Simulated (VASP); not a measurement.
# RbBiO3 (Pm-3m) in VASP: single point with LDA

Aim: the single point of RbBiO3 with LDA.

Everything below comes from runs of VASP 6.6.1. Logs are shortened: lines on timing, memory, paths and dates and some standing lists are left out, and cuts for length are marked.

## Step 1: The cell of the first run

The structure is cubic, space group Pm-3m (No. 221). The conventional cell has a = 4.424 Å, b = 4.424 Å, c = 4.424 Å, α = 90.00°, β = 90.00°, γ = 90.00°. Within 4.1 Å of Rb (site symmetry m-3m) lie 12 O at 3.13 Å and 8 Bi at 3.83 Å. Bi (site symmetry m-3m) has 6 O at 2.21 Å within 2.9 Å. O (site symmetry 4/mmm) has 2 Bi at 2.21 Å within 2.9 Å.

## Step 2: Single point, LDA

Contents of INCAR:

```
PREC = Accurate
ENCUT = 600
EDIFF = 1E-6
ISMEAR = 0
SIGMA = 0.01
LREAL = F
LASPH = T
NELM = 120
ALGO = Normal
ISIF = 2
LWAVE = F
LCHARG = F
GGA = CA
NBANDS = 29
GGA_COMPAT = F
```

Contents of KPOINTS:

```
regular mesh
0
Gamma
  5 5 5
```

Contents of POSCAR:

```
RbBiO3
1.0
    4.4238201220      0.0000000000      0.0000000000
    0.0000000000      4.4238201220      0.0000000000
    0.0000000000      0.0000000000      4.4238201220
Rb Bi O
1 1 3
Direct
    0.0000000000      0.0000000000      0.0000000000
    0.5000000000      0.5000000000      0.5000000000
    0.5000000000      0.5000000000      0.0000000000
    0.5000000000      0.0000000000      0.5000000000
    0.0000000000      0.5000000000      0.5000000000
```

Potentials or basis: VASP PAW LDA potentials, release 64 (Rb_sv, Bi_d, O).

Command:

```
> cat potpaw_LDA.64/Rb_sv/POTCAR potpaw_LDA.64/Bi_d/POTCAR potpaw_LDA.64/O/POTCAR > POTCAR
> mpirun -np 1 vasp_std > vasp.out
```

OUTCAR:

```text
PREC = Accurate
   ENCUT = 600
   EDIFF = 1E-6
   ISMEAR = 0
   LREAL = F
   LASPH = T
   NELM = 120
   ISIF = 2
   GGA = CA

 ion  position               nearest neighbor table
   1  0.000  0.000  0.000-   3 3.13   4 3.13   5 3.13   4 3.13   5 3.13   3 3.13   5 3.13   5 3.13
                             3 3.13   4 3.13   4 3.13   3 3.13   2 3.83   2 3.83   2 3.83   2 3.83
   2  0.500  0.500  0.500-   3 2.21   4 2.21   5 2.21   3 2.21   4 2.21   5 2.21   1 3.83   1 3.83
                             1 3.83   1 3.83   1 3.83   1 3.83   1 3.83   1 3.83
   3  0.500  0.500  0.000-   2 2.21   2 2.21   1 3.13   1 3.13   1 3.13   1 3.13
   4  0.500  0.000  0.500-   2 2.21   2 2.21   1 3.13   1 3.13   1 3.13   1 3.13
   5  0.000  0.500  0.500-   2 2.21   2 2.21   1 3.13   1 3.13   1 3.13   1 3.13

  LATTYP: Found a simple cubic cell.
 ALAT       =     4.4238201220

  Lattice vectors:

 A1 = (   4.4238201220,   0.0000000000,   0.0000000000)
 A2 = (   0.0000000000,   4.4238201220,   0.0000000000)
 A3 = (   0.0000000000,   0.0000000000,   4.4238201220)

Analysis of symmetry for initial positions (statically):
=====================================================================
 Subroutine PRICEL returns:
 Original cell was already a primitive cell.

 Routine SETGRP: Setting up the symmetry group for a
 simple cubic supercell.

 Subroutine GETGRP returns: Found 48 space group operations
 (whereof 48 operations were pure point group operations)
 out of a pool of 48 trial point group operations.

The static configuration has the point symmetry O_h .

Analysis of symmetry for dynamics (positions and initial velocities):
=====================================================================
 Subroutine PRICEL returns:
 Original cell was already a primitive cell.

 Routine SETGRP: Setting up the symmetry group for a
 simple cubic supercell.

 Subroutine GETGRP returns: Found 48 space group operations
 (whereof 48 operations were pure point group operations)
 out of a pool of 48 trial point group operations.

The dynamic configuration has the point symmetry O_h .

 Subroutine INISYM returns: Found 48 space group operations
 (whereof 48 operations are pure point group operations),
 and found     1 'primitive' translations

----------------------------------------------------------------------------------------

                                     Primitive cell

  volume of cell :      86.5750

  direct lattice vectors                    reciprocal lattice vectors
     4.423820122  0.000000000  0.000000000     0.226048974  0.000000000  0.000000000
     0.000000000  4.423820122  0.000000000     0.000000000  0.226048974  0.000000000
     0.000000000  0.000000000  4.423820122     0.000000000  0.000000000  0.226048974

  length of vectors
     4.423820122  4.423820122  4.423820122     0.226048974  0.226048974  0.226048974

  position of ions in fractional coordinates (direct lattice)
     0.000000000  0.000000000  0.000000000
     0.500000000  0.500000000  0.500000000
     0.500000000  0.500000000  0.000000000
     0.500000000  0.000000000  0.500000000
     0.000000000  0.500000000  0.500000000

  ion indices of the primitive-cell ions
   primitive index   ion index
                 1           1
                 2           2
                 3           3
                 4           4
                 5           5

----------------------------------------------------------------------------------------

 KPOINTS: regular mesh

Automatic generation of k-mesh.
 Grid dimensions read from file:
 generate k-points for:    5    5    5

 Generating k-lattice:

  Cartesian coordinates                     Fractional coordinates (reciprocal lattice)
     0.045209795  0.000000000  0.000000000     0.200000000  0.000000000  0.000000000
     0.000000000  0.045209795  0.000000000     0.000000000  0.200000000  0.000000000
     0.000000000  0.000000000  0.045209795     0.000000000  0.000000000  0.200000000

  Length of vectors
     0.045209795  0.045209795  0.045209795

  Shift w.r.t. Gamma in fractional coordinates (k-lattice)
     0.000000000  0.000000000  0.000000000

 Subroutine IBZKPT returns following result:
 ===========================================

 Found     10 irreducible k-points:

 Following reciprocal coordinates:
            Coordinates               Weight
  0.000000  0.000000  0.000000      1.000000
  0.200000  0.000000  0.000000      6.000000
  0.400000  0.000000  0.000000      6.000000
  0.200000  0.200000  0.000000     12.000000
  0.400000  0.200000  0.000000     24.000000
  0.400000  0.400000  0.000000     12.000000
  0.200000  0.200000  0.200000      8.000000
  0.400000  0.200000  0.200000     24.000000
  0.400000  0.400000  0.200000     24.000000
  0.400000  0.400000  0.400000      8.000000
   k-points           NKPTS =     10   k-points in BZ     NKDIM =     10   number of bands    NBANDS=     29
   number of dos      NEDOS =    301   number of ions     NIONS =      5
   total plane-waves  NPLWV =  46656
   dimension x,y,z NGX =    36 NGY =   36 NGZ =   36
   dimension x,y,z NGXF=    72 NGYF=   72 NGZF=   72
   ions per type =               1   1   3
   NGX,Y,Z   is equivalent  to a cutoff of  13.53, 13.53, 13.53 a.u.
   NGXF,Y,Z  is equivalent  to a cutoff of  27.06, 27.06, 27.06 a.u.
 SYSTEM =  unknown system
   PREC   = accura    normal or accurate (medium, high low for compatibility)
   ISTART =      0    job   : 0-new  1-cont  2-samecut
   ICHARG =      2    charge: 1-file 2-atom 10-const
   ISPIN  =      1    spin polarized calculation?
   LNONCOLLINEAR =      F non collinear calculations
   LSORBIT =      F    spin-orbit coupling
   LASPH  =      T    aspherical Exc in radial PAW
   ENCUT  =  600.0 eV  44.10 Ry    6.64 a.u.   8.84  8.84  8.84*2*pi/ulx,y,z
   NELM   =    120;   NELMIN=  2; NELMDL= -5     # of ELM steps
   EDIFF  = 0.1E-05   stopping-criterion for ELM
   LREAL  =      F    real-space projection
   EDIFFG = 0.1E-04   stopping-criterion for IOM
   NSW    =      0    number of steps for IOM
   IBRION =     -1    ionic relax: 0-MD 1-quasi-New 2-CG
   NFREE  =      0    steps in history (QN), initial steepest desc. (CG)
   ISIF   =      2    stress and relaxation
   ISYM   =      2    0-nonsym 1-usesym 2-fastsym
   POTIM  = 0.5000    time-step for ionic-motion
   TEBEG  =    0.0;   TEEND  =   0.0 temperature during run
   PSTRESS=    0.0 pullay stress
   NELECT =      42.0000    total number of electrons
   NUPDOWN=      -1.0000    fix difference up-down
   EMIN   =  10.00;   EMAX   =-10.00  energy-range for DOS
   EFERMI =   0.00;   METHOD = LEGACY
   ISMEAR =     0;   SIGMA  =   0.01  broadening in eV -4-tet -1-fermi 0-gaus
   EFERMI_NEDOS =   21; number of points for ismear=-14 and -15
   IALGO  =     38    algorithm
   IMIX   =      4    mixing-type and parameters
     AMIX     =   0.40;   BMIX     =  1.00
     AMIX_MAG =   1.60;   BMIX_MAG =  1.00
  volume/ion in A,a.u.               =      17.31       116.85
  Fermi-wavevector in a.u.,A,eV,Ry     =   1.286354  2.430856 22.513647  1.654706
  Thomas-Fermi vector in A             =   2.418433
   LORBIT       =      0    0 simple, 1 ext, 2 COOP (PROOUT), +10 PAW based schemes
   GGA     = CA    functional components
   LHFCALC =     F    Hartree Fock is set to
   AEXX    =    0.0000 exact exchange contribution
   IVDW    =     0    specifies the selected vdW correction
   LEPSILON=     F    determine dielectric tensor
   LRPA    =     F    only Hartree local field effects (RPA)
 non-spin polarized calculation
 Gauss-broadening in eV      SIGMA  =   0.01
  energy-cutoff  :      600.00
  volume of cell :       86.57
 maximum number of plane-waves:      2945
 NGX is ok and might be reduce to    36

 number of electron      41.9999971 magnetization

 Free energy of the ion-electron system (eV)
  ---------------------------------------------------
  ext. energy  EPLUGINS =         0.00000000
  ---------------------------------------------------
  free energy    TOTEN  =       -27.99364794 eV

  energy without entropy =      -27.99226852  energy(sigma->0) =      -27.99295823

 E-fermi :   1.4387     XC(G=0): -10.2829

 val. band max:        1.4333268511   @ k =   0.4000   0.4000   0.0000
 cond. band min:       1.4419556644   @ k =   0.4000   0.4000   0.2000
 fundamental gap:      0.0086288132
 Fermi energy:         1.4386660183

 k-point     1 :       0.0000    0.0000    0.0000
  band No.  band energies     occupation
      1     -22.1294      2.00000
      2     -20.6074      2.00000
      3     -20.6074      2.00000
      4     -20.2286      2.00000
      5     -20.2286      2.00000
      6     -20.2286      2.00000
[... 21 lines left out ...]
     28      11.0832      0.00000
     29      11.1766      0.00000

 k-point     2 :       0.2000    0.0000    0.0000
  band No.  band energies     occupation
      1     -22.1231      2.00000
      2     -20.6071      2.00000
      3     -20.5600      2.00000
      4     -20.2312      2.00000
      5     -20.2312      2.00000
      6     -20.2285      2.00000
[... 21 lines left out ...]
     28      10.6983      0.00000
     29      11.1544      0.00000

 k-point     3 :       0.4000    0.0000    0.0000
  band No.  band energies     occupation
      1     -22.1128      2.00000
      2     -20.6067      2.00000
      3     -20.4816      2.00000
      4     -20.2353      2.00000
      5     -20.2353      2.00000
      6     -20.2284      2.00000
[... 21 lines left out ...]
     28      10.9386      0.00000
     29      11.5359      0.00000

 k-point     4 :       0.2000    0.2000    0.0000
  band No.  band energies     occupation
      1     -22.1176      2.00000
      2     -20.5838      2.00000
      3     -20.5348      2.00000
      4     -20.2335      2.00000
      5     -20.2311      2.00000
      6     -20.2311      2.00000
[... 21 lines left out ...]
     28      10.4747      0.00000
     29      11.3049      0.00000

 k-point     5 :       0.4000    0.2000    0.0000
  band No.  band energies     occupation
      1     -22.1086      2.00000
      2     -20.5758      2.00000
      3     -20.4622      2.00000
      4     -20.2371      2.00000
      5     -20.2352      2.00000
      6     -20.2309      2.00000
[... 21 lines left out ...]
     28      11.1316      0.00000
     29      11.6340      0.00000

 k-point     6 :       0.4000    0.4000    0.0000
  band No.  band energies     occupation
      1     -22.1017      2.00000
      2     -20.5467      2.00000
      3     -20.4075      2.00000
      4     -20.2401      2.00000
      5     -20.2350      2.00000
      6     -20.2350      2.00000
[... 21 lines left out ...]
     28      11.8010      0.00000
     29      12.0354      0.00000

 k-point     7 :       0.2000    0.2000    0.2000
  band No.  band energies     occupation
      1     -22.1125      2.00000
      2     -20.5346      2.00000
      3     -20.5346      2.00000
      4     -20.2337      2.00000
      5     -20.2337      2.00000
      6     -20.2331      2.00000
[... 21 lines left out ...]
     28      10.4823      0.00000
     29      12.0548      0.00000

 k-point     8 :       0.4000    0.2000    0.2000
  band No.  band energies     occupation
      1     -22.1044      2.00000
      2     -20.5342      2.00000
      3     -20.4527      2.00000
      4     -20.2379      2.00000
      5     -20.2368      2.00000
      6     -20.2335      2.00000
[... 21 lines left out ...]
     28      11.3054      0.00000
     29      11.9071      0.00000

 k-point     9 :       0.4000    0.4000    0.2000
  band No.  band energies     occupation
      1     -22.0975      2.00000
      2     -20.4946      2.00000
      3     -20.4074      2.00000
      4     -20.2408      2.00000
      5     -20.2377      2.00000
      6     -20.2375      2.00000
[... 21 lines left out ...]
     28      12.0313      0.00000
     29      12.0870      0.00000

 k-point    10 :       0.4000    0.4000    0.4000
  band No.  band energies     occupation
      1     -22.0908      2.00000
      2     -20.4072      2.00000
      3     -20.4072      2.00000
      4     -20.2421      2.00000
      5     -20.2421      2.00000
      6     -20.2414      2.00000
[... 21 lines left out ...]
     28      12.3469      0.00000
     29      12.5527      0.00000

------------------------ aborting loop because EDIFF is reached ----------------------------------------

  FORCE on cell =-STRESS in cart. coord.  units (eV):
  Direction    XX          YY          ZZ          XY          YZ          ZX
  --------------------------------------------------------------------------------------
  -------------------------------------------------------------------------------------
  Total       -5.9189626     -5.9189626     -5.9189626     -0.0000000      0.0000000     -0.0000000
  in kB     -109.5377466   -109.5377466   -109.5377466     -0.0000000      0.0000000     -0.0000000
  external PRESSURE =    -109.5377466 kB  Pullay stress =       0.0000000 kB

 VOLUME and BASIS-vectors are now :
 -----------------------------------------------------------------------------
  energy-cutoff  :      600.00
  volume of cell :       86.57
      direct lattice vectors                 reciprocal lattice vectors
     4.423820122  0.000000000  0.000000000     0.226048974  0.000000000  0.000000000
     0.000000000  4.423820122  0.000000000     0.000000000  0.226048974  0.000000000
     0.000000000  0.000000000  4.423820122     0.000000000  0.000000000  0.226048974

 POSITION                                       TOTAL-FORCE (eV/Angst)
 -----------------------------------------------------------------------------------
      0.00000      0.00000      0.00000         0.000000      0.000000      0.000000
      2.21191      2.21191      2.21191         0.000000      0.000000      0.000000
      2.21191      2.21191      0.00000         0.000000      0.000000      0.000000
      2.21191      0.00000      2.21191         0.000000      0.000000      0.000000
      0.00000      2.21191      2.21191         0.000000      0.000000      0.000000
 -----------------------------------------------------------------------------------
    total drift:                                0.000000      0.000000      0.000000

  FREE ENERGIE OF THE ION-ELECTRON SYSTEM (eV)
  ---------------------------------------------------
  free  energy   TOTEN  =       -27.9936479351 eV

  energy  without entropy=      -27.9922685169  energy(sigma->0) =      -27.99295823
```

Run time: 20 s. Hardware: 1 thread of Intel Xeon 8481C, shared host; peak memory 0.18 GiB.

Results:

```yaml
Free_energy: -27.9936 eV
Pressure: -11.0 GPa
Band_gap_on_the_k_mesh: zero (bands 21 and 22 overlap by 0.58 eV)
```

Caveat: the cell stands under tension; spin-orbit coupling is left out, which moves the levels of the heavy elements.
